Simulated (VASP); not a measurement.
A run of VASP 6.6.1 is set up as follows.

The input INCAR:

```
PREC = Accurate
ENCUT = 500
EDIFF = 1E-6
ISMEAR = 0
SIGMA = 0.2
LREAL = False
LASPH = True
NELM = 120
ALGO = Normal
ISIF = 2
LWAVE = False
LCHARG = False
GGA = PE
NBANDS = 31
GGA_COMPAT = False
```

File KPOINTS:

```
regular mesh
0
Gamma
  4 4 5
```

File POSCAR:

```
Ir4Pt
1.0
    3.9677594680     -4.1202160197      0.0000000000
    3.9677594680      4.1202160197      0.0000000000
    0.0000000000      0.0000000000      2.6643685396
Ir Pt
4 1
Direct
    0.7207911354      0.2792088646      0.5000000000
    0.2792088646      0.7207911354      0.5000000000
    0.3305714698      0.3305714698      0.0000000000
    0.6694285302      0.6694285302      0.0000000000
    0.0000000000      0.0000000000      0.0000000000
```

Potentials or basis: VASP PAW PBE potentials, release 64 (Ir, Pt).

Command:

```console
$ cat potpaw_PBE.64/Ir/POTCAR potpaw_PBE.64/Pt/POTCAR > POTCAR
$ mpirun -np 1 vasp_std > vasp.out
```

Task: Estimate the largest force.

Result: 0.085 eV/Å.

Task: What does it give for the pressure?

Result: 0.1 GPa.

Task: What does it give for the band gap on the k mesh?

Result: Zero (bands 23 and 24 overlap by 0.67 eV).

Stress tensor (GPa, compression positive):
```
0.12 0.00 0.00
0.00 0.02 0.00
0.00 0.00 0.14
```

Caveat: the k points lie up to 0.47 Å⁻¹ apart, too coarse for converged energies and pressures of a metal; spin-orbit coupling is left out, which moves the levels of the heavy elements.

The PBE single point behind this (5 atoms in its input) took 87 s on one MPI rank of Intel Xeon 8481C. The host was shared with other jobs.
